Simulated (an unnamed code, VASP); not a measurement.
Mn3Sb2 in VASP and in the unnamed code

File POSCAR:

```
Mn3Sb2
1.0
    4.3206346734      0.0000000000      0.0000000000
   -2.1603173367      3.7417793876      0.0000000000
    0.0000000000      0.0000000000      5.3649430000
Mn Sb
3 2
Direct
    0.0000000000      0.0000000000      0.2527210000
    0.0000000000      0.0000000000      0.7472790000
    0.3333333300      0.6666666700      0.5000000000
    0.3333333300      0.6666666700      0.0000000000
    0.6666666700      0.3333333300      0.5000000000
```

INCAR.step1

```
SYSTEM = Mn3Sb2
  ALGO = Normal
  EDIFF = 1E-5
  ENCUT = 550
  GGA = PE
  GGA_COMPAT = .False.
  ISMEAR = 0
  ISPIN = 2
  LASPH = .True.
  LCHARG = .False.
  LMAXMIX = 4
  LREAL = .False.
  LWAVE = .True.
  MAGMOM = 4 4 4 0 0
  NBANDS = 36
  NELM = 200
  PREC = Accurate
  SIGMA = 0.1
```

File INCAR.step2:

```
SYSTEM = Mn3Sb2
  ALGO = Normal
  EDIFF = 1E-6
  ENCUT = 550
  GGA_COMPAT = .False.
  ISIF = 2
  ISMEAR = 0
  ISPIN = 2
  ISTART = 1
  LASPH = .True.
  LCHARG = .False.
  LMAXMIX = 4
  LMIXTAU = .True.
  LORBIT = 11
  LREAL = .False.
  LWAVE = .False.
  MAGMOM = 4 4 4 0 0
  METAGGA = R2SCAN
  NBANDS = 36
  NELM = 200
  PREC = Accurate
  SIGMA = 0.1
```

Contents of KPOINTS:

```
k-points
0
Gamma
  6 6 4
  0 0 0
```

Input for the unnamed code:

```yaml
crystal:
  lattice:
    - [4.3206346734, 0.0, 0.0]
    - [-2.1603173367, 3.7417793876, 0.0]
    - [0.0, 0.0, 5.364943]
  atoms:
    - { symbol: Mn, position: [0.0, 0.0, 0.252721], spin: 4.0 }
    - { symbol: Mn, position: [0.0, 0.0, 0.747279], spin: 4.0 }
    - { symbol: Mn, position: [0.33333333, 0.66666667, 0.5], spin: 4.0 }
    - { symbol: Sb, position: [0.33333333, 0.66666667, 0.0] }
    - { symbol: Sb, position: [0.66666667, 0.33333333, 0.5] }
basis:
  ecutwfc: 500
kpoints:
  mp_grid: { grid: [6, 6, 4] }
hamiltonian:
  xc: r2scan
scf:
  occupations: { method: gaussian, width: 0.1 }
  lower_state_search: "off"
output:
  forces: true
  stress: true
  eigenvalues: true
  populations: true
magnetization:
  spin_polarized: true
```

Alike in both runs: task single point; functional r2SCAN; k mesh 6 × 6 × 4; occupations gaussian, width 0.1 eV; collinear spin.

```csv
,VASP,unnamed code
version,VASP 6.6.1,unnamed code
potentials or method,"VASP PAW PBE potentials, release 64 (Mn_pv, Sb)","scalar-relativistic, plane waves, PAW"
plane-wave cutoff (eV),550,500
valence electrons in the cell,49,75
```

```csv
,VASP,unnamed code,unnamed code less VASP
gap on the k mesh at the Fermi level (eV),none,none,-
pressure (GPa),9.2,9.0,-0.21
"traceless stress, the component that is largest in VASP (GPa)",-0.02,0.09,+0.109
rms of the force components (eV/Å),0.150,0.151,+0.0012
net moment per atom (μB),1.99,1.99,-0.002
size of the moment on the site where the two differ most (μB),2.78,2.73,-0.051
```

VASP's potentials were made for PBE, not for r2SCAN. Site moments also hang on the region over which each program counts them. Atom by atom the forces differ by 0.001 eV/Å (rms over components). A gap of «none» marks a metal or a gap that the smearing closes. VASP's potentials hold 49 valence electrons a cell and the unnamed code's 75, so a difference there can come from the potentials and not from the codes. The unnamed code's warnings: stability check not made.

Neither program's run includes spin-orbit coupling.

Time and hardware:

- unnamed code: 21 s of wall time on 4 threads of an Arm Neoverse V2, started by `dft run input.yaml --threads 4 --pin off --max-ram 10240MiB --backend cpu --events-out ev --progress --plain --runs-dir out`.

Each time is that of a single run on a host shared with other jobs, which can slow it. A time includes anything else that the run computed. The unnamed code was a development build.
